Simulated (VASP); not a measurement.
# PbS (Cm) in VASP: single point with PBEsol

Aim: the single point of PbS with PBEsol.

Program: VASP 6.6.1. These are calculated values, not measurements. Logs are shortened: lines on timing, memory, paths and dates and some standing lists are left out, and cuts for length are marked.

### Step 1. The cell of the first run

Symmetry: Cm, No. 8, monoclinic system. Conventional cell: a = 11.983 Å, b = 4.160 Å, c = 4.279 Å, α = 90.00°, β = 90.00°, γ = 90.00°. Within 3.6 Å of Pb (site symmetry m) lie 5 S at 2.70 to 2.99 Å. Within 3.5 Å of Pb (site symmetry m) lie 5 S at 2.69 to 3.15 Å. Within 3.6 Å of S (site symmetry m) lie 5 Pb at 2.70 to 3.15 Å. S (site symmetry m) has 5 Pb at 2.69 to 2.99 Å within 3.5 Å.

### Step 2. Single point, PBEsol (one atom moved)

INCAR reads:

```
ALGO = Normal ; EDIFF = 1E-6
ENCUT = 500 ; GGA = PS
GGA_COMPAT = F ; ISIF = 2
ISMEAR = 0 ; LASPH = T
LCHARG = F ; LREAL = F
LWAVE = F ; NBANDS = 28
NELM = 120 ; PREC = Accurate
SIGMA = 0.02
```

KPOINTS reads:

```
k-points
0
Gamma
  8 8 6
```

POSCAR reads:

```
PbS
1.0
    2.0799526950     -5.9912968650      0.0000000000
    2.0799526950      5.9912968650      0.0000000000
    0.0000000000      0.0000000000      4.2793209400
Pb S
2 2
Direct
    0.8694366500      0.1305633500      0.7500000000
    0.1305633500      0.8694366500      0.2500000000
    0.6452029100      0.3547970900      0.8025784355
    0.3547970900      0.6452029100      0.2500000000
```

Potentials or basis: VASP PAW PBE potentials, release 64 (Pb_d, S).

Run with:

```sh
cat potpaw_PBE.64/Pb_d/POTCAR potpaw_PBE.64/S/POTCAR > POTCAR
mpirun -np 1 vasp_std > vasp.out
```

OUTCAR:

```text
EDIFF = 1E-6
   ENCUT = 500
   GGA = PS
   ISIF = 2
   ISMEAR = 0
   LASPH = T
   LREAL = F
   NELM = 120
   PREC = Accurate

 ion  position               nearest neighbor table
   1  0.869  0.131  0.750-   3 2.70   4 2.99   4 2.99   4 2.99   4 2.99   2 3.79   2 3.79   2 4.13
                             2 4.13   2 4.13   2 4.13
   2  0.131  0.869  0.250-   4 2.69   3 2.83   3 2.83   3 3.15   3 3.15   1 3.79   1 3.79   1 4.13
                             1 4.13   1 4.13   1 4.13
   3  0.645  0.355  0.803-   1 2.70   2 2.83   2 2.83   2 3.15   2 3.15
   4  0.355  0.645  0.250-   2 2.69   1 2.99   1 2.99   1 2.99   1 2.99

  LATTYP: Found a base centered orthorhombic cell.
 ALAT       =     4.1599053900
 B/A-ratio  =     2.8804966956
 C/A-ratio  =     1.0287063139

  Lattice vectors:

 A1 = (   2.0799526950,  -5.9912968650,   0.0000000000)
 A2 = (   2.0799526950,   5.9912968650,   0.0000000000)
 A3 = (   0.0000000000,   0.0000000000,   4.2793209400)

Analysis of symmetry for initial positions (statically):
=====================================================================
 Subroutine PRICEL returns:
 Original cell was already a primitive cell.

 Routine SETGRP: Setting up the symmetry group for a
 base centered orthorhombic supercell.

 Subroutine GETGRP returns: Found  2 space group operations
 (whereof  2 operations were pure point group operations)
 out of a pool of  8 trial point group operations.

The static configuration has the point symmetry C_1h.

Analysis of symmetry for dynamics (positions and initial velocities):
=====================================================================
 Subroutine PRICEL returns:
 Original cell was already a primitive cell.

 Routine SETGRP: Setting up the symmetry group for a
 base centered orthorhombic supercell.

 Subroutine GETGRP returns: Found  2 space group operations
 (whereof  2 operations were pure point group operations)
 out of a pool of  8 trial point group operations.

The dynamic configuration has the point symmetry C_1h.

 Subroutine INISYM returns: Found  2 space group operations
 (whereof  2 operations are pure point group operations),
 and found     1 'primitive' translations

----------------------------------------------------------------------------------------

                                     Primitive cell

  volume of cell :     106.6545

  direct lattice vectors                    reciprocal lattice vectors
     2.079952695 -5.991296865  0.000000000     0.240390083 -0.083454386  0.000000000
     2.079952695  5.991296865  0.000000000     0.240390083  0.083454386  0.000000000
     0.000000000  0.000000000  4.279320940     0.000000000  0.000000000  0.233681936

  length of vectors
     6.342069168  6.342069168  4.279320940     0.254464195  0.254464195  0.233681936

  position of ions in fractional coordinates (direct lattice)
     0.869436650  0.130563350  0.750000000
     0.130563350  0.869436650  0.250000000
     0.645202910  0.354797090  0.802578436
     0.354797090  0.645202910  0.250000000

  ion indices of the primitive-cell ions
   primitive index   ion index
                 1           1
                 2           2
                 3           3
                 4           4

----------------------------------------------------------------------------------------

 KPOINTS: k-points

Automatic generation of k-mesh.
 Grid dimensions read from file:
 generate k-points for:    8    8    6

 Generating k-lattice:

  Cartesian coordinates                     Fractional coordinates (reciprocal lattice)
     0.030048760 -0.010431798  0.000000000     0.125000000  0.000000000  0.000000000
     0.030048760  0.010431798  0.000000000     0.000000000  0.125000000  0.000000000
     0.000000000  0.000000000  0.038946989     0.000000000  0.000000000  0.166666667

  Length of vectors
     0.031808024  0.031808024  0.038946989

  Shift w.r.t. Gamma in fractional coordinates (k-lattice)
     0.000000000  0.000000000  0.000000000

 Subroutine IBZKPT returns following result:
 ===========================================

 Found    114 irreducible k-points:

 Following reciprocal coordinates:
            Coordinates               Weight
  0.000000  0.000000  0.000000      1.000000
  0.125000 -0.000000  0.000000      4.000000
  0.250000 -0.000000  0.000000      4.000000
  0.375000 -0.000000  0.000000      4.000000
  0.500000 -0.000000  0.000000      2.000000
  0.125000  0.125000  0.000000      2.000000
[... 16 lines left out ...]
  0.125000 -0.000000  0.166667      4.000000
 -0.125000  0.000000  0.166667      4.000000
 [... further k-points ...]
   k-points           NKPTS =    114   k-points in BZ     NKDIM =    114   number of bands    NBANDS=     28
   number of dos      NEDOS =    301   number of ions     NIONS =      4
   total plane-waves  NPLWV =  73728
   dimension x,y,z NGX =    48 NGY =   48 NGZ =   32
   dimension x,y,z NGXF=    96 NGYF=   96 NGZF=   64
   ions per type =               2   2
   NGX,Y,Z   is equivalent  to a cutoff of  12.58, 12.58, 12.43 a.u.
   NGXF,Y,Z  is equivalent  to a cutoff of  25.16, 25.16, 24.86 a.u.
 SYSTEM =  unknown system
   PREC   = accura    normal or accurate (medium, high low for compatibility)
   ISTART =      0    job   : 0-new  1-cont  2-samecut
   ICHARG =      2    charge: 1-file 2-atom 10-const
   ISPIN  =      1    spin polarized calculation?
   LNONCOLLINEAR =      F non collinear calculations
   LSORBIT =      F    spin-orbit coupling
   LASPH  =      T    aspherical Exc in radial PAW
   ENCUT  =  500.0 eV  36.75 Ry    6.06 a.u.  11.56 11.56  7.80*2*pi/ulx,y,z
   NELM   =    120;   NELMIN=  2; NELMDL= -5     # of ELM steps
   EDIFF  = 0.1E-05   stopping-criterion for ELM
   LREAL  =      F    real-space projection
   EDIFFG = 0.1E-04   stopping-criterion for IOM
   NSW    =      0    number of steps for IOM
   IBRION =     -1    ionic relax: 0-MD 1-quasi-New 2-CG
   NFREE  =      0    steps in history (QN), initial steepest desc. (CG)
   ISIF   =      2    stress and relaxation
   ISYM   =      2    0-nonsym 1-usesym 2-fastsym
   POTIM  = 0.5000    time-step for ionic-motion
   TEBEG  =    0.0;   TEEND  =   0.0 temperature during run
   PSTRESS=    0.0 pullay stress
   NELECT =      40.0000    total number of electrons
   NUPDOWN=      -1.0000    fix difference up-down
   EMIN   =  10.00;   EMAX   =-10.00  energy-range for DOS
   EFERMI =   0.00;   METHOD = LEGACY
   ISMEAR =     0;   SIGMA  =   0.02  broadening in eV -4-tet -1-fermi 0-gaus
   EFERMI_NEDOS =   21; number of points for ismear=-14 and -15
   IALGO  =     38    algorithm
   IMIX   =      4    mixing-type and parameters
     AMIX     =   0.40;   BMIX     =  1.00
     AMIX_MAG =   1.60;   BMIX_MAG =  1.00
  volume/ion in A,a.u.               =      26.66       179.94
  Fermi-wavevector in a.u.,A,eV,Ry     =   1.180597  2.231005 18.963935  1.393810
  Thomas-Fermi vector in A             =   2.316887
   LORBIT       =      0    0 simple, 1 ext, 2 COOP (PROOUT), +10 PAW based schemes
   GGA     = PS    functional components
   LHFCALC =     F    Hartree Fock is set to
   AEXX    =    0.0000 exact exchange contribution
   IVDW    =     0    specifies the selected vdW correction
   LEPSILON=     F    determine dielectric tensor
   LRPA    =     F    only Hartree local field effects (RPA)
 non-spin polarized calculation
 Gauss-broadening in eV      SIGMA  =   0.02
  energy-cutoff  :      500.00
  volume of cell :      106.65
 maximum number of plane-waves:      2742
 NGX is ok and might be reduce to    48

 number of electron      40.0000007 magnetization

 Free energy of the ion-electron system (eV)
  ---------------------------------------------------
  ext. energy  EPLUGINS =         0.00000000
  ---------------------------------------------------
  free energy    TOTEN  =       -18.71437912 eV

  energy without entropy =      -18.71437912  energy(sigma->0) =      -18.71437912

 E-fermi :   4.8926     XC(G=0):  -9.7745

 val. band max:        4.7454506122   @ k =   0.5000   0.5000   0.3333
 cond. band min:       5.9199831289   @ k =   0.5000   0.5000   0.0000
 fundamental gap:      1.1745325167
 Fermi energy:         4.8925795140

 k-point     1 :       0.0000    0.0000    0.0000
  band No.  band energies     occupation
      1     -11.5225      2.00000
      2     -11.4300      2.00000
      3     -11.4097      2.00000
      4     -11.3911      2.00000
      5     -11.3829      2.00000
      6     -11.3626      2.00000
[... 20 lines left out ...]
     27      10.8934      0.00000
     28      11.9093      0.00000

 k-point     2 :       0.1250   -0.0000    0.0000
  band No.  band energies     occupation
      1     -11.5134      2.00000
      2     -11.4243      2.00000
      3     -11.4079      2.00000
      4     -11.3883      2.00000
      5     -11.3857      2.00000
      6     -11.3648      2.00000
[... 20 lines left out ...]
     27      11.0260      0.00000
     28      12.0263      0.00000

 k-point     3 :       0.2500   -0.0000    0.0000
  band No.  band energies     occupation
      1     -11.4904      2.00000
      2     -11.4136      2.00000
      3     -11.4053      2.00000
      4     -11.3959      2.00000
      5     -11.3840      2.00000
      6     -11.3697      2.00000
[... 20 lines left out ...]
     27      11.6595      0.00000
     28      12.5634      0.00000

 k-point     4 :       0.3750   -0.0000    0.0000
  band No.  band energies     occupation
      1     -11.4641      2.00000
      2     -11.4155      2.00000
      3     -11.4056      2.00000
      4     -11.4011      2.00000
      5     -11.3851      2.00000
      6     -11.3735      2.00000
[... 578 lines left out ...]
     27      10.9058      0.00000
     28      12.4757      0.00000

 k-point    23 :       0.1250   -0.0000    0.1667
  band No.  band energies     occupation
      1     -11.5002      2.00000
      2     -11.4215      2.00000
      3     -11.4068      2.00000
      4     -11.3996      2.00000
      5     -11.3837      2.00000
      6     -11.3713      2.00000
[... 20 lines left out ...]
     27      11.6879      0.00000
     28      12.8087      0.00000

 k-point    24 :      -0.1250    0.0000    0.1667
  band No.  band energies     occupation
      1     -11.5008      2.00000
      2     -11.4234      2.00000
      3     -11.4057      2.00000
      4     -11.3986      2.00000
      5     -11.3795      2.00000
      6     -11.3728      2.00000
[... 20 lines left out ...]
     27      11.6685      0.00000
     28      12.6311      0.00000

 [... further k-points ...]

------------------------ aborting loop because EDIFF is reached ----------------------------------------

  FORCE on cell =-STRESS in cart. coord.  units (eV):
  Direction    XX          YY          ZZ          XY          YZ          ZX
  --------------------------------------------------------------------------------------
  -------------------------------------------------------------------------------------
  Total       -1.0348632     -0.8882914     -1.0785699      0.0000000     -0.5188543      0.0000000
  in kB      -15.5458465    -13.3440268    -16.2024139      0.0000000     -7.7942956      0.0000000
  external PRESSURE =     -15.0307624 kB  Pullay stress =       0.0000000 kB

 VOLUME and BASIS-vectors are now :
 -----------------------------------------------------------------------------
  energy-cutoff  :      500.00
  volume of cell :      106.65
      direct lattice vectors                 reciprocal lattice vectors
     2.079952695 -5.991296865  0.000000000     0.240390083 -0.083454386  0.000000000
     2.079952695  5.991296865  0.000000000     0.240390083  0.083454386  0.000000000
     0.000000000  0.000000000  4.279320940     0.000000000  0.000000000  0.233681936

 POSITION                                       TOTAL-FORCE (eV/Angst)
 -----------------------------------------------------------------------------------
      2.07995     -4.42681      3.20949         0.000000      0.018588     -0.026415
      2.07995      4.42681      1.06983         0.000000     -0.002452      0.096067
      2.07995     -1.73991      3.43449         0.000000      0.033373     -0.316571
      2.07995      1.73991      1.06983         0.000000     -0.049508      0.246919
 -----------------------------------------------------------------------------------
    total drift:                                0.000000      0.000113      0.000398

  FREE ENERGIE OF THE ION-ELECTRON SYSTEM (eV)
  ---------------------------------------------------
  free  energy   TOTEN  =       -18.7143791154 eV

  energy  without entropy=      -18.7143791154  energy(sigma->0) =      -18.71437912
```

Run time: 7.8 min. Hardware: 1 thread of Oxide Virtual Turin-like, shared host; peak memory 0.39 GiB.

Results:

```
Free energy            : -18.7144 eV
Pressure               : -1.5 GPa
Largest force          : 0.318 eV/Å
Band gap on the k mesh : 1.17 eV (least direct gap 1.34 eV)
```

Forces on the atoms (eV/Å):
```
Pb   0.000  0.019 -0.026
Pb   0.000 -0.002  0.096
S    0.000  0.033 -0.317
S    0.000 -0.050  0.247
```

Caveat: the cell differs from its parent crystal (one atom moved); the PAW data sets were made with another functional, which shifts forces and pressure a little; spin-orbit coupling is left out, which moves the levels of the heavy elements. A k mesh can miss the band edges.
